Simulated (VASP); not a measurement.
# Fe (Fm-3m) in VASP: notebook, part 2 of 2

VASP 6.6.1. Earlier steps stand in the parts before.

## 4. Single point, BLYP (volume scaled by 0.96)

INCAR reads:

```
SYSTEM = Fe
PREC     = Accurate       ! precision mode
ENCUT    = 520            ! plane-wave cutoff, eV
EDIFF    = 1E-6           ! SCF threshold, eV
ISMEAR   = -1             ! smearing method
SIGMA    = 0.1            ! smearing width, eV
LREAL    = .False.        ! projectors in reciprocal space
LASPH    = .True.         ! aspherical terms in the spheres
NELM     = 60             ! most SCF steps
ALGO     = Normal         ! electronic algorithm
ISIF     = 2              ! what is computed and relaxed
LWAVE    = .False.        ! write WAVECAR
LCHARG   = .False.        ! write CHGCAR
GGA      = B5             ! functional
ALDAX    = 1.0          
AGGAX    = 1.0          
AGGAC    = 1.0          
ALDAC    = 0.0          
NBANDS   = 10             ! bands
```

KPOINTS reads:

```
Automatic mesh
0
Gamma
  17 17 17
  0 0 0
```

POSCAR reads:

```
Fe
1.0
    0.0000000000      1.7248480289      1.7248480289
    1.7248480289      0.0000000000      1.7248480289
    1.7248480289      1.7248480289      0.0000000000
Fe
1
Direct
    0.0000000000      0.0000000000      0.0000000000
```

Potentials or basis: VASP PAW PBE potentials, release 64 (Fe).

Command:

```bash
$ cat potpaw_PBE.64/Fe/POTCAR > POTCAR
$ mpirun -np 1 vasp_std > vasp.out
```

OUTCAR:

```text
SYSTEM = Fe
   PREC = Accurate
   ENCUT = 520
   EDIFF = 1E-6
   ISMEAR = -1
   LREAL = .False.
   LASPH = .True.
   NELM = 60
   ISIF = 2
   GGA = B5

 ion  position               nearest neighbor table
   1  0.000  0.000  0.000-

  LATTYP: Found a face centered cubic cell.
 ALAT       =     3.4496960578

  Lattice vectors:

 A1 = (   0.0000000000,   1.7248480289,   1.7248480289)
 A2 = (   1.7248480289,   0.0000000000,   1.7248480289)
 A3 = (   1.7248480289,   1.7248480289,   0.0000000000)

Analysis of symmetry for initial positions (statically):
[... 482 lines left out ...]
      5       6.9545      1.91674
      6       7.2343      1.16802
      7      29.0279      0.00000
      8      31.4486      0.00000
      9      34.7620      0.00000
     10      36.9860      0.00000

 [... further k-points ...]
[... 5 lines left out ...]
  --------------------------------------------------------------------------------------
  -------------------------------------------------------------------------------------
  Total        0.7322352      0.7322352      0.7322352     -0.0000000     -0.0000000      0.0000000
  in kB      114.3085385    114.3085385    114.3085385     -0.0000000     -0.0000000      0.0000000
  external PRESSURE =     114.3085385 kB  Pullay stress =       0.0000000 kB

 VOLUME and BASIS-vectors are now :
 -----------------------------------------------------------------------------
  energy-cutoff  :      520.00
  volume of cell :       10.26
      direct lattice vectors                 reciprocal lattice vectors
     0.000000000  1.724848029  1.724848029    -0.289880611  0.289880611  0.289880611
     1.724848029  0.000000000  1.724848029     0.289880611 -0.289880611  0.289880611
     1.724848029  1.724848029  0.000000000     0.289880611  0.289880611 -0.289880611

 POSITION                                       TOTAL-FORCE (eV/Angst)
 -----------------------------------------------------------------------------------
      0.00000      0.00000      0.00000         0.000000      0.000000      0.000000
 -----------------------------------------------------------------------------------
    total drift:                                0.000000     -0.000000      0.000000

  FREE ENERGIE OF THE ION-ELECTRON SYSTEM (eV)
  ---------------------------------------------------
  free  energy   TOTEN  =        -6.9961374056 eV

  energy  without entropy=       -6.9364050342  energy(sigma->0) =       -6.96627122
```

OSZICAR:

```text
N       E                     dE             d eps       ncg     rms          rms(c)
DAV:   1     0.175163738818E+02    0.17516E+02   -0.43896E+03  3516   0.107E+03
DAV:   2    -0.778173551921E+01   -0.25298E+02   -0.23728E+02  3340   0.131E+02
DAV:   3    -0.831958367169E+01   -0.53785E+00   -0.53468E+00  3722   0.241E+01
DAV:   4    -0.832167812685E+01   -0.20945E-02   -0.20941E-02  3526   0.138E+00
DAV:   5    -0.832169346571E+01   -0.15339E-04   -0.15339E-04  3556   0.114E-01    0.113E+01
DAV:   6    -0.711336182277E+01    0.12083E+01   -0.11121E+01  3606   0.520E+01    0.177E+00
DAV:   7    -0.701415604619E+01    0.99206E-01   -0.63582E-01  3656   0.122E+01    0.739E-01
DAV:   8    -0.700072826803E+01    0.13428E-01   -0.72025E-03  4716   0.802E-01    0.329E-01
DAV:   9    -0.699616419842E+01    0.45641E-02   -0.34617E-03  3886   0.395E-01    0.564E-02
DAV:  10    -0.699613901675E+01    0.25182E-04   -0.28802E-05  4330   0.574E-02    0.133E-02
DAV:  11    -0.699613718019E+01    0.18366E-05   -0.44085E-07  2276   0.705E-03    0.203E-03
DAV:  12    -0.699613740558E+01   -0.22539E-06   -0.18203E-08  1710   0.195E-03
   1 F= -.69961374E+01 E0= -.69662712E+01  d E =-.597324E-01
```

stdout:

```text
POSCAR found type information on POSCAR Fe
 POSCAR found :  1 types and       1 ions
 scaLAPACK will be used
 -----------------------------------------------------------------------------
|                                                                             |
|                                                                             |
|     You enforced a specific xc type in the INCAR file but a different       |
|     I HOPE YOU KNOW WHAT YOU ARE DOING!                                     |
|                                                                             |
 -----------------------------------------------------------------------------

 LDA part: xc-table for (Slater(with rela. corr.)+VWN5), standard interpolation
 POSCAR, INCAR and KPOINTS ok, starting setup
 FFT: planning ... GRIDC
 FFT: planning ... GRID_SOFT
 FFT: planning ... GRID
 WAVECAR not read
 entering main loop
```

Wall time 26 s (1 thread of AMD EPYC 7R43 (Zen 3), shared host); peak memory 0.09 GiB.

What came out:

```
Free energy            : -6.9961 eV
Pressure               : 11.4 GPa
Band gap on the k mesh : zero (band 4 reaches 8.50 eV, above the bottom of band 5 at 6.50 eV)
```

Caveat: the cell differs from its parent crystal (volume scaled by 0.96); the PAW data sets were made with another functional, which shifts forces and pressure a little; the run has no spin polarisation.

## 5. Single point, BLYP

This run uses another cell than the first one, of 10.69 Å³/atom, 1.136 times its volume.

INCAR is that of step 4.

KPOINTS is that of step 4.

POSCAR reads:

```
Fe
1.0
    0.0000000000      1.7484790206      1.7484790206
    1.7484790206      0.0000000000      1.7484790206
    1.7484790206      1.7484790206      0.0000000000
Fe
1
Direct
    0.0000000000      0.0000000000      0.0000000000
```

Potentials or basis: VASP PAW PBE potentials, release 64 (Fe).

Command:

```bash
$ cat potpaw_PBE.64/Fe/POTCAR > POTCAR
$ mpirun -np 1 vasp_std > vasp.out
```

OUTCAR:

```text
SYSTEM = Fe
   PREC = Accurate
   ENCUT = 520
   EDIFF = 1E-6
   ISMEAR = -1
   LREAL = .False.
   LASPH = .True.
   NELM = 60
   ISIF = 2
   GGA = B5

 ion  position               nearest neighbor table
   1  0.000  0.000  0.000-

  LATTYP: Found a face centered cubic cell.
 ALAT       =     3.4969580412

  Lattice vectors:

 A1 = (   0.0000000000,   1.7484790206,   1.7484790206)
 A2 = (   1.7484790206,   0.0000000000,   1.7484790206)
[... 490 lines left out ...]
     10      35.8482      0.00000

 [... further k-points ...]

------------------------ aborting loop because EDIFF is reached ----------------------------------------

  FORCE on cell =-STRESS in cart. coord.  units (eV):
  Direction    XX          YY          ZZ          XY          YZ          ZX
  --------------------------------------------------------------------------------------
  -------------------------------------------------------------------------------------
  Total        0.0129958      0.0129958      0.0129958      0.0000000     -0.0000000      0.0000000
  in kB        1.9476048      1.9476048      1.9476048      0.0000000     -0.0000000      0.0000000
  external PRESSURE =       1.9476048 kB  Pullay stress =       0.0000000 kB

 VOLUME and BASIS-vectors are now :
 -----------------------------------------------------------------------------
  energy-cutoff  :      520.00
  volume of cell :       10.69
      direct lattice vectors                 reciprocal lattice vectors
     0.000000000  1.748479021  1.748479021    -0.285962825  0.285962825  0.285962825
     1.748479021  0.000000000  1.748479021     0.285962825 -0.285962825  0.285962825
     1.748479021  1.748479021  0.000000000     0.285962825  0.285962825 -0.285962825

 POSITION                                       TOTAL-FORCE (eV/Angst)
 -----------------------------------------------------------------------------------
      0.00000      0.00000      0.00000         0.000000      0.000000      0.000000
 -----------------------------------------------------------------------------------
    total drift:                                0.000000     -0.000000      0.000000

  FREE ENERGIE OF THE ION-ELECTRON SYSTEM (eV)
  ---------------------------------------------------
  free  energy   TOTEN  =        -7.0111006492 eV

  energy  without entropy=       -6.9478854523  energy(sigma->0) =       -6.97949305
```

stdout:

```text
POSCAR found type information on POSCAR Fe
 POSCAR found :  1 types and       1 ions
 scaLAPACK will be used
 -----------------------------------------------------------------------------
|                                                                             |
|                                                                             |
|     You enforced a specific xc type in the INCAR file but a different       |
|     I HOPE YOU KNOW WHAT YOU ARE DOING!                                     |
|                                                                             |
 -----------------------------------------------------------------------------

 LDA part: xc-table for (Slater(with rela. corr.)+VWN5), standard interpolation
 POSCAR, INCAR and KPOINTS ok, starting setup
 FFT: planning ... GRIDC
 FFT: planning ... GRID_SOFT
 FFT: planning ... GRID
 WAVECAR not read
 entering main loop
```

Wall time 27 s (1 thread of AMD EPYC 7R43 (Zen 3), shared host); peak memory 0.1 GiB.

Results:

```yaml
Free_energy: -7.0111 eV
Pressure: 0.2 GPa
Band_gap_on_the_k_mesh: zero (band 4 reaches 7.97 eV, above the bottom of band 5 at 6.09 eV)
```

Caveat: the PAW data sets were made with another functional, which shifts forces and pressure a little; the run has no spin polarisation. Spin polarisation is off, so any magnetic state and its effect on volume and gap are missing.

## 6. Single point, BLYP (volume scaled by 1.04)

INCAR reads:

```
SYSTEM = Fe
PREC = Accurate ; ENCUT = 520
EDIFF = 1E-6 ; ISMEAR = -1
SIGMA = 0.1 ; LREAL = .FALSE.
LASPH = .TRUE. ; NELM = 60
ALGO = Normal ; ISIF = 2
LWAVE = .FALSE. ; LCHARG = .FALSE.
GGA = B5 ; ALDAX = 1.0
AGGAX = 1.0 ; AGGAC = 1.0
ALDAC = 0.0 ; NBANDS = 10
```

KPOINTS reads:

```
regular mesh
0
G
  17 17 17
  0 0 0
```

POSCAR reads:

```
Fe
1.0
    0.0000000000      1.7714879621      1.7714879621
    1.7714879621      0.0000000000      1.7714879621
    1.7714879621      1.7714879621      0.0000000000
Fe
1
Direct
    0.0000000000      0.0000000000      0.0000000000
```

Potentials or basis: VASP PAW PBE potentials, release 64 (Fe).

Command:

```bash
$ cat potpaw_PBE.64/Fe/POTCAR > POTCAR
$ mpirun -np 1 vasp_std > vasp.out
```

It took 27 s on 1 thread of AMD EPYC 7R43 (Zen 3), shared host; peak memory 0.1 GiB.

The run converged. Its results:

| Item | Value |
| --- | --- |
| Free energy | -6.9993 eV |
| Pressure | -8.7 GPa |
| Band gap on the k mesh | zero (band 4 reaches 7.48 eV, above the bottom of band 5 at 5.72 eV) |

Levels at points of the mesh, in eV from the Fermi level:
```csv
k point,band 1,band 2,band 3,band 4,band 5,band 6,band 7,band 8
"(0.00, 0.00, 0.00)",-8.18,-1.45,-1.45,-1.45,-0.09,-0.09,22.96,27.70
```

Caveat: the cell differs from its parent crystal (volume scaled by 1.04); the PAW data sets were made with another functional, which shifts forces and pressure a little; the run has no spin polarisation. Spin polarisation is off, so any magnetic state and its effect on volume and gap are missing.

## 7. Overview

```csv
cell,gap on the mesh (eV),pressure (GPa)
"a = 2.370 Å, angles 60.0°, 1 atom",none,43.4
"a = 2.405 Å, angles 60.0°, 1 atom",none,25.6
"a = 2.439 Å, angles 60.0°, 1 atom",none,11.4
"a = 2.473 Å, angles 60.0°, 1 atom",none,0.2
"a = 2.505 Å, angles 60.0°, 1 atom",none,-8.7
```

Alike in all rows: task single point; level BLYP; potentials or basis VASP PAW PBE potentials, release 64 (Fe); no spin polarisation; k mesh 17 × 17 × 17; cutoff (eV) 520; smearing fermi-dirac 0.1 eV.

Caveats: the PAW data sets were made with another functional, which shifts forces and pressure a little; the run has no spin polarisation.

Absolute energies hang on the potentials; compare differences alone.
